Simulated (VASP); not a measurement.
# Ag (P4/mmm) in VASP: further runs, part 2 of 2

VASP 6.6.1. The steps go on from the part before.

## (3) Relaxation of cell and atoms, PBE

This run uses another cell than the first one, of 27.97 Å³/atom, 1.006 times its volume.

INCAR reads:

```
ALGO = Fast
EDIFF = 1E-7
EDIFFG = -0.025
ENCUT = 600
GGA = PE
IBRION = 2
ISIF = 3
ISMEAR = 0
LASPH = T
LCHARG = F
LREAL = F
LWAVE = F
NELM = 60
NSW = 90
PREC = Accurate
SIGMA = 0.1
```

KPOINTS reads:

```
k-points
0
Gamma
  12 12 4
```

POSCAR reads:

```
Ag
1.0
    2.7471307631      0.0000000000      0.0000000000
    0.0000000000      2.7471307631      0.0000000000
    0.0000000000      0.0000000000     14.8259457910
Ag
4
Direct
    0.0000000000      0.0000000000      0.2212684503
    0.0000000000      0.0000000000      0.4086139812
    0.0000000000      0.0000000000      0.5913860188
    0.0000000000      0.0000000000      0.7787315497
```

Potentials or basis: VASP PAW PBE potentials, release 64 (Ag).

Run with:

```console
> cat potpaw_PBE.64/Ag/POTCAR > POTCAR
> mpirun -np 1 vasp_std > vasp.out
```

OUTCAR:

```text
EDIFF = 1E-7
   EDIFFG = -0.025
   ENCUT = 600
   GGA = PE
   IBRION = 2
   ISIF = 3
   ISMEAR = 0
   LASPH = T
   LREAL = F
   NELM = 60
   NSW = 90
   PREC = Accurate

 ion  position               nearest neighbor table
   1  0.000  0.000  0.221-   2 2.78
   2  0.000  0.000  0.409-   3 2.71   1 2.78
   3  0.000  0.000  0.591-   2 2.71   4 2.78
   4  0.000  0.000  0.779-   3 2.78

  LATTYP: Found a simple tetragonal cell.
 ALAT       =     2.7471307631
 C/A-ratio  =     5.3968839016

  Lattice vectors:

 A1 = (   2.7471307631,   0.0000000000,   0.0000000000)
 A2 = (   0.0000000000,   2.7471307631,   0.0000000000)
 A3 = (   0.0000000000,   0.0000000000,  14.8259457910)

Analysis of symmetry for initial positions (statically):
=====================================================================
 Subroutine PRICEL returns:
 Original cell was already a primitive cell.

 Routine SETGRP: Setting up the symmetry group for a
 simple tetragonal supercell.

 Subroutine GETGRP returns: Found 16 space group operations
 (whereof 16 operations were pure point group operations)
 out of a pool of 16 trial point group operations.

The static configuration has the point symmetry D_4h.

Analysis of symmetry for dynamics (positions and initial velocities):
=====================================================================
 Subroutine PRICEL returns:
 Original cell was already a primitive cell.

 Routine SETGRP: Setting up the symmetry group for a
 simple tetragonal supercell.

 Subroutine GETGRP returns: Found 16 space group operations
 (whereof 16 operations were pure point group operations)
 out of a pool of 16 trial point group operations.

The dynamic configuration has the point symmetry D_4h.

 Subroutine INISYM returns: Found 16 space group operations
 (whereof 16 operations are pure point group operations),
 and found     1 'primitive' translations
[... 121 lines left out ...]
  Fermi-wavevector in a.u.,A,eV,Ry     =   1.199404  2.266544 19.572921  1.438569
  Thomas-Fermi vector in A             =   2.335267
   LORBIT       =      0    0 simple, 1 ext, 2 COOP (PROOUT), +10 PAW based schemes
   GGA     = PE    functional components
   LHFCALC =     F    Hartree Fock is set to
   AEXX    =    0.0000 exact exchange contribution
   IVDW    =     0    specifies the selected vdW correction
   LEPSILON=     F    determine dielectric tensor
   LRPA    =     F    only Hartree local field effects (RPA)
 conjugate gradient relaxation of ions
 non-spin polarized calculation
 RMM-DIIS sequential band-by-band and
 Gauss-broadening in eV      SIGMA  =   0.10
  energy-cutoff  :      600.00
  volume of cell :      111.89
 maximum number of plane-waves:      3795
 NGX is ok and might be reduce to    24
   NGX = 11   NGY = 11   NGZ = 59

--------------------------------------- Ionic step        1  -------------------------------------------

 number of electron      43.9999995 magnetization

 Free energy of the ion-electron system (eV)
  ---------------------------------------------------
  ext. energy  EPLUGINS =         0.00000000
  ---------------------------------------------------
  free energy    TOTEN  =        -9.04762195 eV

  energy without entropy =       -9.04164921  energy(sigma->0) =       -9.04463558

------------------------ aborting loop because EDIFF is reached ----------------------------------------

  FORCE on cell =-STRESS in cart. coord.  units (eV):
  Direction    XX          YY          ZZ          XY          YZ          ZX
  --------------------------------------------------------------------------------------
  -------------------------------------------------------------------------------------
  Total       -0.2329629     -0.2329629      0.0185048      0.0000000     -0.0000000      0.0000000
  in kB       -3.3359253     -3.3359253      0.2649808      0.0000000     -0.0000000      0.0000000
  external PRESSURE =      -2.1356232 kB  Pullay stress =       0.0000000 kB
[... 101 lines left out ...]
--------------------------------------- Ionic step        4  -------------------------------------------

 number of electron      43.9999993 magnetization

 Free energy of the ion-electron system (eV)
  ---------------------------------------------------
  ext. energy  EPLUGINS =         0.00000000
  ---------------------------------------------------
  free energy    TOTEN  =        -9.04953668 eV

  energy without entropy =       -9.04407323  energy(sigma->0) =       -9.04680496

 E-fermi :   3.3862     XC(G=0):  -8.8600

 val. band max:        3.3549557916   @ k =   0.1667   0.1667   0.2500
 cond. band min:       3.3879214849   @ k =   0.2500   0.0000   0.2500
 fundamental gap:      0.0329656932
 Fermi energy:         3.3861892137

 k-point     1 :       0.0000    0.0000    0.0000
  band No.  band energies     occupation
      1      -2.8679      2.00000
      2      -2.4140      2.00000
      3      -2.4033      2.00000
      4      -2.2850      2.00000
      5      -2.2129      2.00000
      6      -2.1481      2.00000
[... 685 lines left out ...]
     25       8.1791      0.00000
     26       9.0651      0.00000

 [... further k-points ...]
[... 5 lines left out ...]
  --------------------------------------------------------------------------------------
  -------------------------------------------------------------------------------------
  Total        0.0227958      0.0227958     -0.0018414      0.0000000      0.0000000     -0.0000000
  in kB        0.3278738      0.3278738     -0.0264850      0.0000000      0.0000000     -0.0000000
  external PRESSURE =       0.2097542 kB  Pullay stress =       0.0000000 kB
[... 19 lines left out ...]
  FREE ENERGIE OF THE ION-ELECTRON SYSTEM (eV)
  ---------------------------------------------------
  free  energy   TOTEN  =        -9.0495366821 eV

  energy  without entropy=       -9.0440732288  energy(sigma->0) =       -9.04680496

 reached required accuracy - stopping structural energy minimisation
```

It took 8 min on 1 thread of Intel Xeon Platinum 8375C at 2.90GHz (Ice Lake), shared host; peak memory 0.42 GiB.

What came out:

```yaml
Free_energy: -9.0495 eV
Relaxed_cell: a = 2.740 Å, b = 2.740 Å, c = 14.840 Å, α = 90.00°, β = 90.00°, γ = 90.00°
Space_group_after_relaxing_to_0.05_Å: P4/mmm (No. 123)
Energy_gained_by_relaxing: 0.5 meV/atom
Ionic_steps: 4
Pressure_after_relaxing: 0.0 GPa
Largest_force_after_relaxing: 0.018 eV/Å
Band_gap_on_the_k_mesh: zero (band 22 reaches 7.55 eV, above the bottom of band 23 at 0.63 eV)
```

Forces on the atoms (eV/Å):
```
Ag   0.000  0.000 -0.003
Ag   0.000  0.000 -0.018
Ag   0.000  0.000  0.018
Ag   0.000  0.000  0.003
```

Step by step:
| step | energy change (eV) | largest force (eV/Å) | pressure (GPa) | volume (Å³) |
| --- | --- | --- | --- | --- |
| 1 | 0.0000 | 0.1107 | -0.21 | 111.89 |
| 2 | -0.0015 | 0.0603 | 0.06 | 111.28 |
| 3 | -0.0016 | 0.0507 | 0.12 | 111.17 |
| 4 | -0.0019 | 0.0178 | 0.02 | 111.39 |

Final structure:
```xyz
4
Lattice="2.7397 0.0000 0.0000 0.0000 2.7397 0.0000 0.0000 0.0000 14.8405" Properties=species:S:1:pos:R:3 pbc="T T T"
Ag    0.0000    0.0000    3.2855
Ag    0.0000    0.0000    6.0541
Ag    0.0000    0.0000    8.7864
Ag    0.0000    2.7397   11.5550
```

Levels at points of the mesh, in eV from the Fermi level:
```csv
k point,band 20,band 21,band 22,band 23,band 24,band 25
"(0.00, 0.00, 0.00)",-2.88,-2.84,-2.69,-2.69,-1.02,0.04
"(0.50, 0.00, 0.00)",-2.36,-0.21,0.79,1.69,1.95,2.04
"(0.50, 0.50, 0.00)",-1.94,4.16,4.16,5.18,5.18,6.43
"(0.00, 0.00, 0.50)",-2.88,-2.84,-2.69,-2.69,-1.16,0.27
"(0.50, 0.00, 0.50)",-2.36,-0.20,0.78,1.69,1.97,2.04
"(0.50, 0.50, 0.50)",-1.94,4.16,4.16,5.17,5.17,6.45
```
